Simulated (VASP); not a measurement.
Write the native input for VASP 6.6.1 that does the following.

```
Task                   : relaxation of cell and atoms
Functional             : PBE
Potentials or basis    : VASP PAW PBE potentials, release 64 (Si, C)
Cutoff                 : 600 eV
k mesh                 : 16 × 16 × 16
Occupations            : gaussian, width 0.02 eV
Spin                   : no spin polarisation
Target pressure        : 250 GPa
Dipole correction      : no
Further INCAR settings : ALGO = Normal; EDIFF = 1e-07; IBRION = 2; EDIFFG = -0.004; NSW = 70; ISIF = 3
```

The structure of SiC lies in POSCAR:

```
SiC
1.0
    0.0000000000      1.9104534096      1.9104534096
    1.9104534096      0.0000000000      1.9104534096
    1.9104534096      1.9104534096      0.0000000000
Si C
1 1
Direct
    0.0000000000      0.0000000000      0.0000000000
    0.2500000000      0.2500000000      0.2500000000
```

These files were run (other wordings do the same):

INCAR

```
  PREC = Accurate
  ENCUT = 600
  EDIFF = 1E-7
  ISMEAR = 0
  SIGMA = 0.02
  LREAL = F
  LASPH = T
  NELM = 120
  ALGO = Normal
  ISIF = 3
  LWAVE = F
  LCHARG = F
  GGA = PE
  IBRION = 2
  NSW = 70
  EDIFFG = -0.004
  PSTRESS = 2500.0
  GGA_COMPAT = F
  NELMIN = 4
```

KPOINTS

```
Automatic mesh
0
Gamma
  16 16 16
```

Potentials or basis: VASP PAW PBE potentials, release 64 (Si, C).

Launch:

```sh
$ cat potpaw_PBE.64/Si/POTCAR potpaw_PBE.64/C/POTCAR > POTCAR
$ mpirun -np 1 vasp_std > vasp.out
```

It gave:

```yaml
Relaxed_volume: 6.50 Å³/atom
Relaxed_cell: a = 2.639 Å, b = 2.639 Å, c = 2.639 Å, α = 60.00°, β = 60.00°, γ = 60.00°
Space_group_after_relaxing_to_0.1_Å: F-43m (No. 216)
Energy_change_on_relaxing_the_run_minimises_the_enthalpy: +646.3 meV/atom
Ionic_steps: 5
Pressure_after_relaxing: 250.0 GPa
Band_gap_on_the_k_mesh: 0.78 eV (least direct gap 4.80 eV)
```

Caveat: the cell is relaxed towards a set pressure, so the run minimises the enthalpy, not the energy; semilocal functionals underestimate gaps, and a narrow one can read as zero.

Wall time 53 s on 1 thread of Intel Xeon 8481C, with other jobs on the host, peak memory 0.15 GiB.
